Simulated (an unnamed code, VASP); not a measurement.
# One calculation of BAs, two programs

```xyz
2
Lattice="0.0000 2.3966 2.3966 2.3966 0.0000 2.3966 2.3966 2.3966 0.0000" Properties=species:S:1:pos:R:3 pbc="T T T"
B     0.0000    0.0000    0.0000
As    2.3966    2.3966    2.3966
```

Alike in both runs: task single point; functional r2SCAN; k mesh 12 × 12 × 12; no spin polarisation.

|  | VASP | unnamed code |
| --- | --- | --- |
| version | VASP 6.6.1 | unnamed code |
| potentials or method | VASP PAW PBE potentials, release 64 (B, As) | PAW plane waves |
| plane-wave cutoff (eV) | 550 | 500 |
| occupations | fermi-dirac, width 0.1 eV | fermi-dirac |
| valence electrons in the cell | 8 | 18 |

```csv
,VASP,unnamed code,unnamed code less VASP
pressure (GPa),-12.8,-12.8,+0.02
```

VASP's potentials were made for PBE, not for r2SCAN. VASP's potentials hold 8 valence electrons a cell and the unnamed code's 18, so a difference there can come from the potentials and not from the codes.
